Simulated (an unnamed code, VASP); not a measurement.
Two plane-wave programs on PbF2

```
CELL_PARAMETERS angstrom
2.98826 2.98826 0.00000
-2.98826 2.98826 0.00000
0.00000 2.98826 2.98826
ATOMIC_POSITIONS crystal
Pb 0.00000 0.00000 0.00000
F 0.25000 0.75000 0.50000
F 0.75000 0.25000 0.50000
```

Alike in both runs: task single point; functional r2SCAN; k mesh 8 × 8 × 8; no spin polarisation.

```csv
,VASP,unnamed code
version,VASP 6.6.1,unnamed code
potentials or method,"VASP PAW PBE potentials, release 64 (Pb_d, F)","PAW with the unnamed code's default frozen-core files, scalar-relativistic"
plane-wave cutoff (eV),520,500
occupations,"gaussian, width 0.01 eV",fixed
valence electrons in the cell,28,28
```

VASP gave:

* gap on the k mesh at the Fermi level (eV): 4.94
* pressure (GPa): -2.1

Task: Estimate the unnamed code's values.

Result: gap on the k mesh at the Fermi level (eV): 4.94; pressure (GPa): -2.0.

VASP's potentials were made for PBE, not for r2SCAN.

Neither program's run includes spin-orbit coupling.

Run times:

|  | VASP | unnamed code |
| --- | --- | --- |
| wall time | not given | 11 s |
| run on | 1 core | 1 thread |
| processor | Intel Xeon 6975P-C (Granite Rapids) | Arm Neoverse N1 |
| launch command | `mpirun -np 1 vasp_std > vasp.out` | `dft run input.yaml --threads 1 --pin off --max-ram 3072MiB --backend cpu --events-out ev --progress --plain --runs-dir out` |

Each time is that of a single run on a host shared with other jobs, which can slow it. A time includes anything else that the run computed. The unnamed code was a development build.
